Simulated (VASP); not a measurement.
**ZnSe (Stilleite): single point with PBE**

Crystal: ZnSe (Stilleite).

```
Zn Se
1.0
    -0.04251    2.83380    2.83380
     2.83380   -0.04251    2.83380
     2.79129    2.79129    0.00000
Zn Se
1 1
Cartesian
  0.0000 0.0000 0.0000
  1.3956 1.3956 1.4169
```

```
Program             : VASP 6.6.1
Task                : single point
Functional          : PBE
Potentials or basis : VASP PAW PBE potentials, release 64 (Zn, Se)
Cutoff              : 500 eV
k mesh              : 6 × 6 × 6
Occupations         : gaussian, width 0.02 eV
Spin                : no spin polarisation
```

| Item | Value |
| --- | --- |
| Pressure | 2.5 GPa |
| Largest force | 0.176 eV/Å |
| Band gap on the k mesh | 1.23 eV, direct |

Forces on the atoms (eV/Å):
```
Zn   0.000  0.000 -0.176
Se   0.000  0.000  0.176
```

Stress tensor (GPa, compression positive):
```
2.46 1.78 0.00
1.78 2.46 0.00
0.00 0.00 2.43
```

Levels at points of the mesh, in eV from the valence-band top:
```
           k point  band 5  band 6  band 7  band 8  band 9  band 10  band 11  band 12  band 13  band 14
(0.00, 0.00, 0.00)   -6.24   -6.24   -0.11   -0.07    0.00     1.23     5.54     5.75     5.95     9.88
(0.50, 0.00, 0.00)   -6.22   -6.09   -5.28   -0.88   -0.85     2.57     6.28     6.49     8.50    10.90
(0.50, 0.50, 0.00)   -6.19   -6.06   -4.81   -2.38   -2.10     2.87     3.47    10.68    11.17    11.22
(0.00, 0.00, 0.50)   -6.22   -6.07   -5.29   -0.99   -0.98     2.40     6.16     6.36     8.53    10.93
(0.50, 0.00, 0.50)   -6.19   -6.06   -4.81   -2.24   -2.24     2.93     3.40    10.54    11.17    11.34
```

Run time: 48 s on 1 thread of AMD EPYC 7R13, with other jobs on the host, peak memory 0.16 GiB.
